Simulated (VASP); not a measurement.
Set up this calculation in VASP 6.6.1, as the native input.

| Item | Value |
| --- | --- |
| Task | single point |
| Functional | PBE |
| Potentials or basis | VASP PAW PBE potentials, release 64 (Al, V_sv, Cu) |
| Cutoff | 520 eV |
| k mesh | 2 × 2 × 2, shifted |
| Occupations | gaussian, width 0.1 eV |
| Spin | no spin polarisation |
| Dipole correction | no |
| Further INCAR settings | LREAL = Auto; ALGO = Normal; EDIFF = 1e-07; NBANDS = 99; ISYM = 0 |

The structure of Al8V5Cu7 lies in POSCAR:

```
Al8V5Cu7
1.0
   -4.3868159711      4.3918689359      2.3270604306
    4.3212251856      4.1792664384     -2.0986277921
   -1.4046646805     -4.4404944697     -6.7111082946
Al V Cu
8 5 7
Direct
    0.0417810155      0.3557929376      0.8867801949
    0.5167821397      0.8386803407      0.8730271464
    0.6930321141      0.8979849679      0.6219289198
    0.3132554787      0.1083613331      0.4267938339
    0.8380445898      0.6319236304      0.4333078516
    0.5059179848      0.4807123861      0.0099636546
    0.9077512044      0.3004667663      0.2122788888
    0.9619112675      0.6683970100      0.0916403530
    0.1309774473      0.0624763760      0.6743874238
    0.1825847973      0.4010048587      0.6076148160
    0.3795394188      0.4505973938      0.2905572769
    0.4285069372      0.7974451446      0.2183653309
    0.7561355311      0.2468196588      0.4889846884
    0.0817452341      0.7221351617      0.8166509795
    0.2419201414      0.7286435082      0.4679125508
    0.6159508652      0.2141803183      0.8242093823
    0.6323864620      0.5319116252      0.6932332466
    0.0135726806      1.0279631097      0.0168161268
    0.8517943171      0.9424517612      0.2783915867
    0.4395427489      0.1235786794      0.0770722958
```

These files were run (other wordings do the same):

INCAR

```
SYSTEM = Al8V5Cu7
PREC = Accurate ; ENCUT = 520
EDIFF = 1E-7 ; ISMEAR = 0
SIGMA = 0.1 ; LREAL = Auto
LASPH = .True. ; NELM = 60
ALGO = Normal ; ISIF = 2
LWAVE = .False. ; LCHARG = .True.
GGA = PE ; LELF = .True.
LVHAR = .True. ; NBANDS = 99
ISYM = 0
```

KPOINTS

```
Automatic mesh
0
Gamma
  2 2 2
  0.5 0.5 0.5
```

Potentials or basis: VASP PAW PBE potentials, release 64 (Al, V_sv, Cu).

Run with:

```console
$ cat potpaw_PBE.64/Al/POTCAR potpaw_PBE.64/V_sv/POTCAR potpaw_PBE.64/Cu/POTCAR > POTCAR
$ mpirun -np 1 vasp_std > vasp.out
```

It gave:

The pressure is 0.2 GPa and the largest force is 0.021 eV/Å.

Caveat: the k points lie up to 0.53 Å⁻¹ apart.

Wall time 17 min on 1 thread of Intel Xeon 8259CL (shared host), peak memory 0.42 GiB.
